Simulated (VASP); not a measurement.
Set up this calculation in VASP 6.6.1, as the native input.

| Item | Value |
| --- | --- |
| Task | single point |
| Functional | PBE0 |
| Potentials or basis | VASP PAW PBE potentials, release 64 (Si) |
| Cutoff | 400 eV |
| k mesh | 1 × 1 × 1 |
| Occupations | gaussian, width 0.01 eV |
| Spin | no spin polarisation |
| Dipole correction | no |
| Grid for exact exchange (PRECFOCK) | Fast |
| Further INCAR settings | ALGO = Normal; EDIFF = 1e-06; NBANDS = 43 |
| Share of exact exchange | 0.25 |

The system is Si.

```
Si
1.0
    10.86000    0.00000    0.00000
     0.00000    5.43000    0.00000
     0.00000    0.00000    5.43000
Si
15
Cartesian
  0.0062 5.4120 5.3874
  0.0311 2.7349 2.7227
  2.7576 0.0179 2.7079
  1.3083 1.3563 1.3642
  1.3547 4.0551 4.0821
  4.0668 1.3302 4.0972
  3.9962 4.1084 1.3794
  5.4487 5.4053 5.4131
  5.4768 2.7054 2.7584
  8.1579 5.4136 2.7113
  8.1338 2.7329 0.0131
  6.7731 1.3138 1.3956
  6.8136 4.0995 4.0196
  9.5156 1.3582 4.0245
  9.4542 4.1353 1.3712
```

One way to write it, as run:

POSCAR

```
Si
1.0
   10.8600000000      0.0000000000      0.0000000000
    0.0000000000      5.4300000000      0.0000000000
    0.0000000000      0.0000000000      5.4300000000
Si
15
Direct
    0.0005740000      0.9966860000      0.9921590000
    0.0028620000      0.5036580000      0.5014090000
    0.2539240000      0.0032970000      0.4986950000
    0.1204690000      0.2497770000      0.2512250000
    0.1247400000      0.7467910000      0.7517610000
    0.3744750000      0.2449760000      0.7545420000
    0.3679700000      0.7566100000      0.2540310000
    0.5017240000      0.9954420000      0.9968840000
    0.5043080000      0.4982360000      0.5079880000
    0.7511870000      0.9969860000      0.4993270000
    0.7489650000      0.5033010000      0.0024170000
    0.6236760000      0.2419470000      0.2570220000
    0.6274030000      0.7549770000      0.7402560000
    0.8762100000      0.2501360000      0.7411620000
    0.8705500000      0.7615670000      0.2525200000
```

INCAR.step1

```
PREC = Accurate
ENCUT = 400
EDIFF = 1E-5
ISMEAR = 0
SIGMA = 0.01
LREAL = False
LASPH = True
NELM = 120
ALGO = Normal
ISIF = 2
LWAVE = True
LCHARG = False
GGA = PE
NBANDS = 43
GGA_COMPAT = False
```

INCAR.step2

```
PREC = Accurate
ENCUT = 400
EDIFF = 1E-6
ISMEAR = 0
SIGMA = 0.01
LREAL = False
LASPH = True
NELM = 120
ALGO = Normal
ISIF = 2
LWAVE = False
LCHARG = False
GGA = PE
LHFCALC = True
AEXX = 0.25
PRECFOCK = Fast
ISTART = 1
NBANDS = 43
GGA_COMPAT = False
```

KPOINTS

```
Automatic mesh
0
Gamma
  1 1 1
```

Potentials or basis: VASP PAW PBE potentials, release 64 (Si).

The run is started by

```console
$ cat potpaw_PBE.64/Si/POTCAR > POTCAR
$ cp INCAR.step1 INCAR
$ mpirun -np 1 vasp_gam > vasp.out
$ cp INCAR.step2 INCAR
$ mpirun -np 1 vasp_gam > vasp.out
```

It gave:

```
Pressure      : 1.0 GPa
Largest force : 1.792 eV/Å
```

Caveat: the k points lie up to 1.16 Å⁻¹ apart, too coarse for converged energies, forces and pressures; the PAW data sets were made with another functional, which shifts forces and pressure a little.

Wall time 77 s on 1 thread of Intel(R) Xeon(R) Processor (Emerald Rapids), on a shared host, peak memory 0.27 GiB.
